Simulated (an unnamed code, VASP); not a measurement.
## One calculation of ZrH, two programs

INCAR

```
PREC = Accurate
ENCUT = 500
EDIFF = 1E-7
ISMEAR = 0
SIGMA = 0.1
LREAL = F
LASPH = T
NELM = 120
ALGO = Normal
ISIF = 3
LWAVE = F
LCHARG = F
GGA = PE
IBRION = 2
NSW = 100
EDIFFG = -0.01
GGA_COMPAT = F
NELMIN = 4
```

File KPOINTS:

```
Automatic mesh
0
Gamma
  24 24 18
```

The input POSCAR:

```
ZrH
1.0
    3.1348736214      0.0000000000      0.0000000000
   -1.5674368107      2.7148801938      0.0000000000
    0.0000000000      0.0000000000      2.9466462634
Zr H
1 1
Direct
    0.0000000000      0.0000000000      0.0000000000
    0.3333333333      0.6666666667      0.5000000000
```

Input for the unnamed code:

```yaml
crystal:
  lattice:
    - [3.1348736214, 0.0, 0.0]
    - [-1.5674368107, 2.7148801938, 0.0]
    - [0.0, 0.0, 2.9466462634]
  atoms:
    - { symbol: Zr, position: [0.0, 0.0, 0.0] }
    - { symbol: H, position: [0.3333333333, 0.6666666667, 0.5] }
basis:
  ecutwfc: 420
kpoints:
  mp_grid: { grid: [24, 24, 18] }
hamiltonian:
  xc: pbe
scf:
  occupations: { method: gaussian, width: 0.1 }
output:
  forces: true
  stress: true
  eigenvalues: true
  write_density: true
  write_potential: true
  elf: true
  volumetric_format: npy
relax:
  adjacent_minimum: "off"
  f_tol: 0.01
  max_steps: 80
  cell: { stress_tol: 0.05 }
```

Alike in both runs: task relaxation of cell and atoms; functional PBE; k mesh 24 × 24 × 18; occupations gaussian, width 0.1 eV; no spin polarisation.

```csv
,VASP,unnamed code
version,VASP 6.6.1,unnamed code
potentials or method,"VASP PAW PBE potentials, release 64 (Zr_sv, H)","scalar-relativistic, plane waves, PAW"
plane-wave cutoff (eV),500,420
valence electrons in the cell,13,13
```

|  | VASP | unnamed code | unnamed code less VASP |
| --- | --- | --- | --- |
| gap on the k mesh at the Fermi level, each at its own relaxed structure (eV) | none | none | - |
| relaxed volume (Å³/atom) | 12.43 | 12.43 | -0.002 |
| relaxed length of the cell vector where the two differ most in proportion (Å) | 2.909 | 2.909 | -0.0003 |

A gap of «none» marks a metal or a gap that the smearing closes.

Time and hardware:

|  | unnamed code | VASP |
| --- | --- | --- |
| wall time | 102 s | not given |
| run on | 1 thread | 1 core |
| processor | Arm Neoverse V1 | Intel Xeon 8481C |
| launch command | `dft run input.yaml --threads 1 --pin off --max-ram 2560MiB --backend cpu --events-out ev --progress --plain --runs-dir out` | `mpirun -np 1 vasp_std > vasp.out` |

Each time is that of a single run on a shared host, so it is rough. The unnamed code's time covers its whole relaxation, of 5 steps. The unnamed code was a development build.
